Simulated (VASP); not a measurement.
Wanted: the native input for a VASP 6.6.1 run.

```
Task                   : single point
Functional             : PBEsol
Potentials or basis    : VASP PAW PBE potentials, release 64 (Ac, Se)
Cutoff                 : 500 eV
k mesh                 : 8 × 8 × 8
Occupations            : gaussian, width 0.05 eV
Spin                   : no spin polarisation
Dipole correction      : no
Further INCAR settings : ALGO = Normal; EDIFF = 1e-06; NBANDS = 16
```

The structure of AcSe lies in POSCAR:

```
AcSe
1.0
    0.0000000000      3.1363999867      3.1363999867
    3.1363999867      0.0000000000      3.1363999867
    3.1363999867      3.1363999867      0.0000000000
Ac Se
1 1
Direct
    0.5000000000      0.5000000000      0.5000000000
    0.0000000000      0.0000000000      0.0000000000
```

These files were run (other wordings do the same):

INCAR

```
ALGO = Normal ; EDIFF = 1E-6
ENCUT = 500 ; GGA = PS
GGA_COMPAT = False ; ISIF = 2
ISMEAR = 0 ; LASPH = True
LCHARG = False ; LMAXMIX = 6
LREAL = False ; LWAVE = False
NBANDS = 16 ; NELM = 200
PREC = Accurate ; SIGMA = 0.05
```

KPOINTS

```
k-points
0
Gamma
  8 8 8
```

Potentials or basis: VASP PAW PBE potentials, release 64 (Ac, Se).

Launch:

```sh
$ cat potpaw_PBE.64/Ac/POTCAR potpaw_PBE.64/Se/POTCAR > POTCAR
$ mpirun -np 1 vasp_std > vasp.out
```

Results of the run:

The pressure is -1.3 GPa. The band gap on the k mesh is zero (an odd number of electrons rules out a gap without spin polarisation).

Caveat: the PAW data sets were made with another functional, which shifts forces and pressure a little; spin-orbit coupling is left out, which moves the levels of the heavy elements; an odd number of electrons without spin polarisation forces a metal; a magnetic or distorted state may lie lower.

Wall time 13 s on 1 thread of Intel(R) Xeon(R) 6975P-C (Granite Rapids), with other jobs on the host, peak memory 0.2 GiB.
